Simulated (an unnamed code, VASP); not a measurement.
## Two plane-wave programs on Li6Ag

```
Li Ag
1.0
     4.59392    0.00000    0.00000
    -2.29696    3.97845    0.00000
     0.00000    0.00000    3.89268
Li Ag
6 1
Cartesian
  -0.7663 1.3273 1.9463
  1.5307 2.6512 1.9463
  1.5326 0.0000 1.9463
  -1.5307 2.6512 1.9463
  0.7663 1.3273 1.9463
  3.0613 0.0000 1.9463
  0.0000 0.0000 0.0000
```

Change from the starting cell: species swapped into the LiC6 type (P6/mmm, No. 191).

Alike in both runs: task relaxation of cell and atoms; functional PBE; k mesh 6 × 6 × 4; occupations gaussian, width 0.1 eV; no spin polarisation.

|  | VASP | unnamed code |
| --- | --- | --- |
| version | VASP 6.6.1 | unnamed code |
| potentials or method | VASP PAW PBE potentials, release 64 (Li_sv, Ag) | scalar-relativistic, plane waves, PAW |
| plane-wave cutoff (eV) | 600 | 420 |
| valence electrons in the cell | 29 | 37 |

VASP gave:

```
gap on the k mesh at the Fermi level, each at its own relaxed structure (eV)  : none
relaxed volume (Å³/atom)                                                      : 15.39
relaxed length of the cell vector where the two differ most in proportion (Å) : 6.483
```

Estimate the unnamed code's values.

gap on the k mesh at the Fermi level, each at its own relaxed structure (eV): none; relaxed volume (Å³/atom): 22.13; relaxed length of the cell vector where the two differ most in proportion (Å): 7.922.

A gap of «none» marks a metal or a gap that the smearing closes. One of these differences is far larger than is usual between the two programs; its cause wasn't traced. VASP's potentials hold 29 valence electrons a cell and the unnamed code's 37, so a difference there can come from the potentials and not from the codes.

The k mesh is coarse, so the values compare programs but aren't converged. Noted on VASP's run: the cutoff is under 1.25 times that of the potentials, so the pressure is a little rough; the volume moved by over 15 %.

Time and hardware:

- unnamed code: 89 s of wall time on 1 thread of an Arm Neoverse V1, started by `dft run input.yaml --threads 1 --pin off --max-ram 2048MiB --backend cpu --events-out ev --progress --plain --runs-dir out`.

Each time is that of a single run on a shared host, so it is rough. The unnamed code's time covers its whole relaxation, of 25 steps. The unnamed code was a development build. These times show the scale of the cost.
